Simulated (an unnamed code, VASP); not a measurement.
## Two plane-wave programs on Fe

```
CELL_PARAMETERS angstrom
-2.87261 2.94664 1.17806
2.94664 -2.87261 1.17806
1.53637 1.53637 -1.04248
ATOMIC_POSITIONS crystal
Fe 0.00212 0.99788 0.00000
Fe 0.74788 0.25212 0.50000
```

Alike in both runs: task single point; functional RPBE; k mesh 16 × 16 × 15; occupations fermi-dirac, width 0.05 eV; collinear spin.

|  | VASP | unnamed code |
| --- | --- | --- |
| version | VASP 6.6.1 | unnamed code |
| potentials or method | VASP PAW PBE potentials, release 64 (Fe), cutoff 600 eV | plane waves (420 eV) with PAW, scalar-relativistic |
| valence electrons in the cell | 16 | 32 |

```tsv
	VASP	unnamed code	unnamed code less VASP
pressure (GPa)	14.4	14.8	+0.42
traceless stress, the component that is largest in VASP (GPa)	2.08	2.59	+0.512
net moment per atom (μB)	0.00	0.00	0.000
size of the moment on the site where the two differ most (μB)	1.74	1.70	-0.040
```

VASP's potentials were made for PBE, not for RPBE. Site moments also hang on the region over which each program counts them. With one functional, cell and mesh, what is left measures potentials, basis and numerics. VASP's potentials hold 16 valence electrons a cell and the unnamed code's 32, so a difference there can come from the potentials and not from the codes.

How long it took:

- unnamed code: 86 s of wall time on 2 threads of an Arm Neoverse V2, started by `dft run input.yaml --threads 2 --pin off --max-ram 5120MiB --backend cpu --events-out ev --progress --plain --runs-dir out`.

Each run was timed once on a shared host, so it is rough. A run may also have computed things that aren't shown. The unnamed code was a development build.
